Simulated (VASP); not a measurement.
# B7P (Fm-3m) in VASP: notebook, part 2 of 2

VASP 6.6.1.

### 5 Single point, PBE

This run uses another cell than the first one, of 8.72 Å³/atom.

Input file INCAR:

```
PREC = Accurate
ENCUT = 500
EDIFF = 1E-6
ISMEAR = 0
SIGMA = 0.1
LREAL = False
LASPH = True
NELM = 120
ALGO = Normal
ISIF = 2
LWAVE = False
LCHARG = True
GGA = PE
LELF = True
LVHAR = True
NBANDS = 23
GGA_COMPAT = False
```

Input file KPOINTS:

```
Automatic mesh
0
Gamma
  4 4 4
```

Input file POSCAR:

```
B7P
1.0
    0.0000000000      3.2668547900      3.2668547900
    3.2668547900      0.0000000000      3.2668547900
    3.2668547900      3.2668547900      0.0000000000
B P
7 1
Direct
    0.5000000000      0.5000000000      0.5000000000
    0.5000000000      0.0000000000      0.0000000000
    0.5000000000      0.0000000000      0.5000000000
    0.0000000000      0.5000000000      0.5000000000
    0.0000000000      0.5000000000      0.0000000000
    0.5000000000      0.5000000000      0.0000000000
    0.0000000000      0.0000000000      0.5000000000
    0.0000000000      0.0000000000      0.0000000000
```

Potentials or basis: VASP PAW PBE potentials, release 64 (B, P).

Command:

```console
cat potpaw_PBE.64/B/POTCAR potpaw_PBE.64/P/POTCAR > POTCAR
mpirun -np 1 vasp_std > vasp.out
```

OUTCAR:

```text
PREC = Accurate
   ENCUT = 500
   EDIFF = 1E-6
   ISMEAR = 0
   LREAL = False
   LASPH = True
   NELM = 120
   ISIF = 2
   GGA = PE

 ion  position               nearest neighbor table
   1  0.500  0.500  0.500-
   2  0.500  0.000  0.000-   8 2.31   8 2.31
   3  0.500  0.000  0.500-   8 2.31   8 2.31
   4  0.000  0.500  0.500-   8 2.31   8 2.31
   5  0.000  0.500  0.000-   8 2.31   8 2.31
   6  0.500  0.500  0.000-   8 2.31   8 2.31
   7  0.000  0.000  0.500-   8 2.31   8 2.31
   8  0.000  0.000  0.000-   2 2.31   5 2.31   7 2.31   3 2.31   4 2.31   7 2.31   4 2.31   5 2.31
                             6 2.31   2 2.31   3 2.31   6 2.31

  LATTYP: Found a face centered cubic cell.
 ALAT       =     6.5337095800

  Lattice vectors:

 A1 = (   0.0000000000,   3.2668547900,   3.2668547900)
 A2 = (   3.2668547900,   0.0000000000,   3.2668547900)
 A3 = (   3.2668547900,   3.2668547900,   0.0000000000)

[... 171 lines left out ...]

 val. band max:        7.5617670128   @ k =   0.5000   0.5000   0.0000
 cond. band min:       7.7902586556   @ k =  -0.2500   0.2500   0.0000
 fundamental gap:      0.2284916428
 Fermi energy:         7.7808937762

 k-point     1 :       0.0000    0.0000    0.0000
  band No.  band energies     occupation
      1      -8.5220      2.00000
      2      -0.3359      2.00000
      3      -0.3359      2.00000
      4      -0.3359      2.00000
      5      -0.1436      2.00000
      6       0.7240      2.00000
[... 197 lines left out ...]
     22      12.5307      0.00000
     23      12.7743      0.00000

------------------------ aborting loop because EDIFF is reached ----------------------------------------

  FORCE on cell =-STRESS in cart. coord.  units (eV):
  Direction    XX          YY          ZZ          XY          YZ          ZX
  --------------------------------------------------------------------------------------
  -------------------------------------------------------------------------------------
  Total      -13.3141092    -13.3141092    -13.3141092     -0.0000000     -0.0000000     -0.0000000
  in kB     -305.9167157   -305.9167157   -305.9167157     -0.0000000     -0.0000000     -0.0000000
  external PRESSURE =    -305.9167157 kB  Pullay stress =       0.0000000 kB

 VOLUME and BASIS-vectors are now :
 -----------------------------------------------------------------------------
  energy-cutoff  :      500.00
  volume of cell :       69.73
      direct lattice vectors                 reciprocal lattice vectors
     0.000000000  3.266854790  3.266854790    -0.153052410  0.153052410  0.153052410
     3.266854790  0.000000000  3.266854790     0.153052410 -0.153052410  0.153052410
     3.266854790  3.266854790  0.000000000     0.153052410  0.153052410 -0.153052410

 POSITION                                       TOTAL-FORCE (eV/Angst)
 -----------------------------------------------------------------------------------
      3.26685      3.26685      3.26685         0.000000      0.000000      0.000000
      0.00000      1.63343      1.63343        -0.000000      0.000000     -0.000000
      1.63343      3.26685      1.63343        -0.000000     -0.000000      0.000000
      3.26685      1.63343      1.63343         0.000000      0.000000      0.000000
      1.63343      0.00000      1.63343        -0.000000      0.000000     -0.000000
      1.63343      1.63343      3.26685         0.000000     -0.000000     -0.000000
      1.63343      1.63343      0.00000        -0.000000      0.000000     -0.000000
      0.00000      0.00000      0.00000        -0.000000      0.000000     -0.000000
 -----------------------------------------------------------------------------------
    total drift:                               -0.000000      0.000000      0.000000

  FREE ENERGIE OF THE ION-ELECTRON SYSTEM (eV)
  ---------------------------------------------------
  free  energy   TOTEN  =       -37.8618153063 eV

  energy  without entropy=      -37.8288095968  energy(sigma->0) =      -37.84531245
```

OSZICAR:

```text
N       E                     dE             d eps       ncg     rms          rms(c)
DAV:   1     0.392211718138E+02    0.39221E+02   -0.11509E+04   368   0.983E+02
DAV:   2    -0.341095283164E+02   -0.73331E+02   -0.69552E+02   432   0.169E+02
DAV:   3    -0.379001358354E+02   -0.37906E+01   -0.36995E+01   504   0.292E+01
DAV:   4    -0.379412390425E+02   -0.41103E-01   -0.41023E-01   491   0.299E+00
DAV:   5    -0.379418103130E+02   -0.57127E-03   -0.57113E-03   514   0.326E-01    0.762E+00
DAV:   6    -0.378724430744E+02    0.69367E-01   -0.12513E-01   497   0.149E+00    0.474E+00
DAV:   7    -0.378623856525E+02    0.10057E-01   -0.48512E-02   467   0.120E+00    0.706E-01
DAV:   8    -0.378617822231E+02    0.60343E-03   -0.20406E-03   512   0.269E-01    0.170E-01
DAV:   9    -0.378618176152E+02   -0.35392E-04   -0.31702E-04   488   0.120E-01    0.801E-02
DAV:  10    -0.378618142807E+02    0.33345E-05   -0.12482E-05   483   0.184E-02    0.332E-02
DAV:  11    -0.378618162587E+02   -0.19781E-05   -0.31973E-06   459   0.900E-03    0.725E-03
DAV:  12    -0.378618153063E+02    0.95240E-06   -0.59186E-07   338   0.413E-03
   1 F= -.37861815E+02 E0= -.37845312E+02  d E =-.330057E-01
```

It took 22 s on 1 thread of Intel Xeon 8481C, shared host; peak memory 0.19 GiB.

Results:

| Property | Result |
| --- | --- |
| Free energy | -37.8618 eV |
| Pressure | -30.6 GPa |
| Band gap on the k mesh | zero (bands 13 and 14 overlap by 2.00 eV) |

Levels at points of the mesh, in eV from the Fermi level:
```
           k point  band 11  band 12  band 13  band 14  band 15  band 16
(0.00, 0.00, 0.00)    -5.47    -5.47    -2.02    -1.94    -1.94     4.09
(0.50, 0.00, 0.00)    -2.09    -2.09    -1.66    -1.66     2.82     3.44
(0.50, 0.50, 0.00)    -0.28    -0.23    -0.22     0.55     0.55     0.68
```

Caveat: the k points lie up to 0.42 Å⁻¹ apart, too coarse for converged energies and pressures of a metal.

### 6 Overview

| task | cell | k mesh | cutoff (eV) | gap on the mesh (eV) | pressure (GPa) |
| --- | --- | --- | --- | --- | --- |
| single point | a = 4.238 Å, angles 60.0°, 8 atoms | 12 × 12 × 12 | 520 | none | -0.3 |
| relaxation of cell and atoms | relaxed from a = 4.234 Å, angles 60.0°, 8 atoms | 12 × 12 × 12 | 600 | none | 0.2 |
| relaxation of cell and atoms | relaxed from a = 4.246 Å, angles 60.0°, 8 atoms | 6 × 6 × 6 | 500 | none | 0.8 |
| single point | a = 4.620 Å, angles 60.0°, 8 atoms | 4 × 4 × 4 | 500 | none | -30.6 |

Alike in all rows: level PBE; potentials or basis VASP PAW PBE potentials, release 64 (B, P); no spin polarisation; smearing gaussian 0.1 eV.

Caveats: some runs use coarse meshes; the relaxation stopped at its first step, so nothing moved (at least some runs).

Absolute energies hang on the potentials; compare differences alone.

The gap in the log of VASP goes by the Fermi energy; the results here count the filled bands.